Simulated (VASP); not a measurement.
Here is a VASP 6.6.1 calculation.

The input INCAR:

```
SYSTEM = Sb
ALGO = Normal
EDIFF = 1E-8
ENCUT = 400
GGA = PS
GGA_COMPAT = .FALSE.
ISIF = 2
ISMEAR = -1
LASPH = .TRUE.
LCHARG = .FALSE.
LEFG = .TRUE.
LREAL = .FALSE.
LWAVE = .FALSE.
NBANDS = 8
NELM = 120
PREC = Accurate
SIGMA = 0.08
```

Contents of KPOINTS:

```
k-points
0
G
  12 12 12
  0 0 0
```

POSCAR

```
Sb
1.0
    3.1600000000     -0.0316000000     -0.0316000000
   -0.0316000000      3.1600000000     -0.0316000000
   -0.0316000000     -0.0316000000      3.1600000000
Sb
1
Direct
    0.0000000000      0.0000000000      0.0000000000
```

Potentials or basis: VASP PAW PBE potentials, release 64 (Sb).

The run is started by

```bash
$ cat potpaw_PBE.64/Sb/POTCAR > POTCAR
$ mpirun -np 1 vasp_std > vasp.out
```

(1) Predict the band gap on the k mesh.

(2) Estimate the pressure.

Results:

(1) zero (an odd number of electrons rules out a gap without spin polarisation).

(2) -4.6 GPa.

Caveat: the cell differs from its parent crystal (equal xy, yz and zx shear strains of -2 %); the cell stands under tension; without QUAD_EFG the Cq values of the log hold for a quadrupole moment of 1 mb, not for the nuclei; the PAW data sets were made with another functional, which shifts forces and pressure a little; spin-orbit coupling is left out, which moves the levels of the heavy elements; an odd number of electrons without spin polarisation forces a metal; a magnetic or distorted state may lie lower.

Cost: the VASP run behind this needed 29 s (wall time) on one MPI rank of Intel Xeon (Emerald Rapids). The host was shared with other jobs, which can slow a run.
